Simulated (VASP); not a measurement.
# Bi (P2_1/m) in VASP: single point with r2SCAN

Aim: the single point of Bi with r2SCAN.

Program: VASP 6.6.1. These are calculated values, not measurements. Logs are shortened: lines on timing, memory, paths and dates and some standing lists are left out, and cuts for length are marked.

**1. The cell of the first run**

It takes space group P2_1/m (No. 11, monoclinic). Conventional cell: a = 4.732 Å, b = 4.611 Å, c = 6.501 Å, α = 90.00°, β = 90.87°, γ = 90.00°. Within 4.4 Å of Bi (site symmetry m) lie 10 Bi at 3.12 to 4.34 Å. Within 4.1 Å of Bi (site symmetry m) lie 6 Bi at 3.12 to 3.50 Å.

**2. Single point, r2SCAN**

File POSCAR:

```
Bi
1.0
    4.7320060000      0.0000000000      0.0000000000
    0.0000000000      4.6108100000      0.0000000000
   -0.0992390000      0.0000000000      6.5006720000
Bi
4
Direct
    0.8402530000      0.2500000000      0.2406020000
    0.7160080000      0.2500000000      0.7378940000
    0.2839920000      0.7500000000      0.2621060000
    0.1597470000      0.7500000000      0.7593980000
```

File INCAR.step1:

```
  PREC = Accurate
  ENCUT = 550
  ISMEAR = 0
  SIGMA = 0.1
  LREAL = False
  LASPH = True
  NELM = 120
  NBANDS = 38
  GGA = PE
  ALGO = Normal
  EDIFF = 1E-5
  LWAVE = True
  LCHARG = False
  GGA_COMPAT = False
```

File INCAR.step2:

```
  PREC = Accurate
  ENCUT = 550
  EDIFF = 1E-6
  ISMEAR = 0
  SIGMA = 0.1
  LREAL = False
  LASPH = True
  NELM = 120
  ALGO = Normal
  ISIF = 2
  LWAVE = False
  LCHARG = False
  METAGGA = R2SCAN
  LMIXTAU = True
  NBANDS = 38
  ISTART = 1
  GGA_COMPAT = False
```

File KPOINTS:

```
Automatic mesh
0
Gamma
  4 4 4
```

Potentials or basis: VASP PAW PBE potentials, release 64 (Bi_d).

Command:

```
$ cat potpaw_PBE.64/Bi_d/POTCAR > POTCAR
$ cp INCAR.step1 INCAR
$ mpirun -np 1 vasp_std > vasp.out
$ cp INCAR.step2 INCAR
$ mpirun -np 1 vasp_std > vasp.out
```

OUTCAR:

```text
PREC = Accurate
   ENCUT = 550
   EDIFF = 1E-6
   ISMEAR = 0
   LREAL = False
   LASPH = True
   NELM = 120
   ISIF = 2
   METAGGA = R2SCAN
   ISTART = 1

 ion  position               nearest neighbor table
   1  0.840  0.250  0.241-   3 3.12   3 3.12   2 3.29   2 3.31   3 3.50   3 3.50
   2  0.716  0.250  0.738-   4 3.12   4 3.12   1 3.29   1 3.31   4 3.50   4 3.50
   3  0.284  0.750  0.262-   1 3.12   1 3.12   4 3.29   4 3.31   1 3.50   1 3.50
   4  0.160  0.750  0.759-   2 3.12   2 3.12   3 3.29   3 3.31   2 3.50   2 3.50

  LATTYP: Found a simple monoclinic cell.
 ALAT       =     4.7320060000
 B/A-ratio  =     0.9743880291
 C/A-ratio  =     1.3739267121
 COS(beta)  =    -0.0152641816

  Lattice vectors:

 A1 = (   4.7320060000,   0.0000000000,   0.0000000000)
 A2 = (   0.0000000000,   4.6108100000,   0.0000000000)
 A3 = (  -0.0992390000,   0.0000000000,   6.5006720000)

Analysis of symmetry for initial positions (statically):
=====================================================================
 Subroutine PRICEL returns:
 Original cell was already a primitive cell.

 Routine SETGRP: Setting up the symmetry group for a
 simple monoclinic supercell.

 Subroutine GETGRP returns: Found  4 space group operations
 (whereof  2 operations were pure point group operations)
 out of a pool of  4 trial point group operations.

The static configuration has the point symmetry S_2 .
 The point group associated with its full space group is C_2h.

Analysis of symmetry for dynamics (positions and initial velocities):
=====================================================================
 Subroutine PRICEL returns:
 Original cell was already a primitive cell.

 Routine SETGRP: Setting up the symmetry group for a
 simple monoclinic supercell.

 Subroutine GETGRP returns: Found  4 space group operations
 (whereof  2 operations were pure point group operations)
 out of a pool of  4 trial point group operations.

The dynamic configuration has the point symmetry S_2 .
 The point group associated with its full space group is C_2h.

 Subroutine INISYM returns: Found  4 space group operations
 (whereof  2 operations are pure point group operations),
 and found     1 'primitive' translations

----------------------------------------------------------------------------------------

                                     Primitive cell

  volume of cell :     141.8341

  direct lattice vectors                    reciprocal lattice vectors
     4.732006000  0.000000000  0.000000000     0.211326866  0.000000000  0.003226108
     0.000000000  4.610810000  0.000000000     0.000000000  0.216881633  0.000000000
    -0.099239000  0.000000000  6.500672000     0.000000000  0.000000000  0.153830250

  length of vectors
     4.732006000  4.610810000  6.501429445     0.211351490  0.216881633  0.153830250

  position of ions in fractional coordinates (direct lattice)
     0.840253000  0.250000000  0.240602000
     0.716008000  0.250000000  0.737894000
     0.283992000  0.750000000  0.262106000
     0.159747000  0.750000000  0.759398000

  ion indices of the primitive-cell ions
   primitive index   ion index
                 1           1
                 2           2
                 3           3
                 4           4

----------------------------------------------------------------------------------------

 KPOINTS: Automatic mesh

Automatic generation of k-mesh.
 Grid dimensions read from file:
 generate k-points for:    4    4    4

 Generating k-lattice:

  Cartesian coordinates                     Fractional coordinates (reciprocal lattice)
     0.052831717  0.000000000  0.000806527     0.250000000  0.000000000  0.000000000
     0.000000000  0.054220408  0.000000000     0.000000000  0.250000000  0.000000000
     0.000000000  0.000000000  0.038457563     0.000000000  0.000000000  0.250000000

  Length of vectors
     0.052837872  0.054220408  0.038457563

  Shift w.r.t. Gamma in fractional coordinates (k-lattice)
     0.000000000  0.000000000  0.000000000

 Subroutine IBZKPT returns following result:
 ===========================================

 Found     30 irreducible k-points:

 Following reciprocal coordinates:
            Coordinates               Weight
  0.000000  0.000000  0.000000      1.000000
  0.250000  0.000000  0.000000      2.000000
  0.500000  0.000000  0.000000      1.000000
  0.000000  0.250000  0.000000      2.000000
  0.250000  0.250000  0.000000      4.000000
  0.500000  0.250000  0.000000      2.000000
[... 16 lines left out ...]
  0.250000  0.000000  0.500000      2.000000
  0.500000  0.000000  0.500000      1.000000
 [... further k-points ...]
   k-points           NKPTS =     30   k-points in BZ     NKDIM =     30   number of bands    NBANDS=     38
   number of dos      NEDOS =    301   number of ions     NIONS =      4
   total plane-waves  NPLWV =  64800
   dimension x,y,z NGX =    36 NGY =   36 NGZ =   50
   dimension x,y,z NGXF=    72 NGYF=   72 NGZF=  100
   ions per type =               4
   NGX,Y,Z   is equivalent  to a cutoff of  12.65, 12.98, 12.79 a.u.
   NGXF,Y,Z  is equivalent  to a cutoff of  25.30, 25.96, 25.57 a.u.
 SYSTEM =  unknown system
   PREC   = accura    normal or accurate (medium, high low for compatibility)
   ISTART =      1    job   : 0-new  1-cont  2-samecut
   ICHARG =      0    charge: 1-file 2-atom 10-const
   ISPIN  =      1    spin polarized calculation?
   LNONCOLLINEAR =      F non collinear calculations
   LSORBIT =      F    spin-orbit coupling
   LASPH  =      T    aspherical Exc in radial PAW
   ENCUT  =  550.0 eV  40.42 Ry    6.36 a.u.   9.05  8.82 12.43*2*pi/ulx,y,z
   NELM   =    120;   NELMIN=  2; NELMDL=  0     # of ELM steps
   EDIFF  = 0.1E-05   stopping-criterion for ELM
   LREAL  =      F    real-space projection
   EDIFFG = 0.1E-04   stopping-criterion for IOM
   NSW    =      0    number of steps for IOM
   IBRION =     -1    ionic relax: 0-MD 1-quasi-New 2-CG
   NFREE  =      0    steps in history (QN), initial steepest desc. (CG)
   ISIF   =      2    stress and relaxation
   ISYM   =      2    0-nonsym 1-usesym 2-fastsym
   POTIM  = 0.5000    time-step for ionic-motion
   TEBEG  =    0.0;   TEEND  =   0.0 temperature during run
   PSTRESS=    0.0 pullay stress
   NELECT =      60.0000    total number of electrons
   NUPDOWN=      -1.0000    fix difference up-down
   EMIN   =  10.00;   EMAX   =-10.00  energy-range for DOS
   EFERMI =   0.00;   METHOD = LEGACY
   ISMEAR =     0;   SIGMA  =   0.10  broadening in eV -4-tet -1-fermi 0-gaus
   EFERMI_NEDOS =   21; number of points for ismear=-14 and -15
   IALGO  =     38    algorithm
   IMIX   =      4    mixing-type and parameters
     AMIX     =   0.40;   BMIX     =  1.00
     AMIX_MAG =   1.60;   BMIX_MAG =  1.00
  volume/ion in A,a.u.               =      35.46       239.29
  Fermi-wavevector in a.u.,A,eV,Ry     =   1.228943  2.322365 20.548884  1.510300
  Thomas-Fermi vector in A             =   2.363849
   LORBIT       =      0    0 simple, 1 ext, 2 COOP (PROOUT), +10 PAW based schemes
   METAGGA = R2SCAN    functional components
   LHFCALC =     F    Hartree Fock is set to
   AEXX    =    0.0000 exact exchange contribution
   IVDW    =     0    specifies the selected vdW correction
   LEPSILON=     F    determine dielectric tensor
   LRPA    =     F    only Hartree local field effects (RPA)
 non-spin polarized calculation
 Gauss-broadening in eV      SIGMA  =   0.10
  energy-cutoff  :      550.00
  volume of cell :      141.83
 maximum number of plane-waves:      4176
   NGX = 19   NGY = 17   NGZ = 25

 number of electron      59.9999993 magnetization

 Free energy of the ion-electron system (eV)
  ---------------------------------------------------
  ext. energy  EPLUGINS =         0.00000000
  ---------------------------------------------------
  free energy    TOTEN  =      -233.76135237 eV

  energy without entropy =     -233.75230840  energy(sigma->0) =     -233.75683038

 E-fermi :   6.2142     XC(G=0): -10.2020

 val. band max:        6.1636656226   @ k =   0.2500   0.5000   0.5000
 cond. band min:       6.2454688404   @ k =   0.0000   0.5000   0.5000
 fundamental gap:      0.0818032178
 Fermi energy:         6.2142185073

 k-point     1 :       0.0000    0.0000    0.0000
  band No.  band energies     occupation
      1     -17.4836      2.00000
      2     -17.4747      2.00000
      3     -17.4514      2.00000
      4     -17.3532      2.00000
      5     -17.3433      2.00000
      6     -17.3410      2.00000
[... 30 lines left out ...]
     37      10.7444      0.00000
     38      12.1480      0.00000

 k-point     2 :       0.2500    0.0000    0.0000
  band No.  band energies     occupation
      1     -17.4413      2.00000
      2     -17.4365      2.00000
      3     -17.4338      2.00000
      4     -17.3395      2.00000
      5     -17.3336      2.00000
      6     -17.3276      2.00000
[... 30 lines left out ...]
     37      11.0016      0.00000
     38      12.3959      0.00000

 k-point     3 :       0.5000    0.0000    0.0000
  band No.  band energies     occupation
      1     -17.4164      2.00000
      2     -17.3843      2.00000
      3     -17.3791      2.00000
      4     -17.3454      2.00000
      5     -17.3263      2.00000
      6     -17.3144      2.00000
[... 30 lines left out ...]
     37      12.6328      0.00000
     38      13.1187      0.00000

 k-point     4 :       0.0000    0.2500    0.0000
  band No.  band energies     occupation
      1     -17.4411      2.00000
      2     -17.4341      2.00000
      3     -17.4257      2.00000
      4     -17.3343      2.00000
      5     -17.3269      2.00000
      6     -17.3226      2.00000
[... 30 lines left out ...]
     37      11.0140      0.00000
     38      11.4424      0.00000
[... 703 lines left out ...]
      4     -17.3567      2.00000
      5     -17.3489      2.00000
      6     -17.3469      2.00000
[... 30 lines left out ...]
     37      10.8682      0.00000
     38      11.0489      0.00000

 k-point    23 :       0.2500    0.0000    0.5000
  band No.  band energies     occupation
      1     -17.4388      2.00000
      2     -17.4373      2.00000
      3     -17.3556      2.00000
      4     -17.3451      2.00000
      5     -17.3326      2.00000
      6     -17.3283      2.00000
[... 30 lines left out ...]
     37      11.4366      0.00000
     38      11.5230      0.00000

 k-point    24 :       0.5000    0.0000    0.5000
  band No.  band energies     occupation
      1     -17.3839      2.00000
      2     -17.3811      2.00000
      3     -17.3436      2.00000
      4     -17.3247      2.00000
      5     -17.3188      2.00000
      6     -17.3154      2.00000
[... 30 lines left out ...]
     37      14.3494      0.00000
     38      14.3820      0.00000

 [... further k-points ...]

------------------------ aborting loop because EDIFF is reached ----------------------------------------

  FORCE on cell =-STRESS in cart. coord.  units (eV):
  Direction    XX          YY          ZZ          XY          YZ          ZX
  --------------------------------------------------------------------------------------
  -------------------------------------------------------------------------------------
  Total       -0.5460344     -0.6175752     -0.6672240      0.0000000      0.0000000     -0.1192434
  in kB       -6.1680771     -6.9762124     -7.5370515      0.0000000      0.0000000     -1.3469889
  external PRESSURE =      -6.8937803 kB  Pullay stress =       0.0000000 kB

 VOLUME and BASIS-vectors are now :
 -----------------------------------------------------------------------------
  energy-cutoff  :      550.00
  volume of cell :      141.83
      direct lattice vectors                 reciprocal lattice vectors
     4.732006000  0.000000000  0.000000000     0.211326866  0.000000000  0.003226108
     0.000000000  4.610810000  0.000000000     0.000000000  0.216881633  0.000000000
    -0.099239000  0.000000000  6.500672000     0.000000000  0.000000000  0.153830250

 POSITION                                       TOTAL-FORCE (eV/Angst)
 -----------------------------------------------------------------------------------
      3.95221      1.15270      1.56407         0.257707      0.000000      0.049172
      3.31493      1.15270      4.79681         0.233824      0.000000     -0.040243
      1.31784      3.45811      1.70387        -0.233824      0.000000      0.040243
      0.68056      3.45811      4.93660        -0.257707      0.000000     -0.049172
 -----------------------------------------------------------------------------------
    total drift:                                0.000000     -0.000000      0.000000

  FREE ENERGIE OF THE ION-ELECTRON SYSTEM (eV)
  ---------------------------------------------------
  free  energy   TOTEN  =      -233.7613523683 eV

  energy  without entropy=     -233.7523083970  energy(sigma->0) =     -233.75683038
```

Wall time 19 min (1 thread of Oxide Virtual Turin-like, shared host); peak memory 0.29 GiB.

What came out:

- Free energy: -233.7614 eV
- Pressure: -0.7 GPa
- Largest force: 0.262 eV/Å
- Band gap on the k mesh: zero (bands 30 and 31 overlap by 0.25 eV)

Forces on the atoms (eV/Å):
```
Bi   0.258  0.000  0.049
Bi   0.234  0.000 -0.040
Bi  -0.234  0.000  0.040
Bi  -0.258  0.000 -0.049
```

Caveat: the PAW data sets were made with another functional, which shifts forces and pressure a little; spin-orbit coupling is left out, which moves the levels of the heavy elements.

The gap in the log of VASP goes by the Fermi energy; the results here count the filled bands.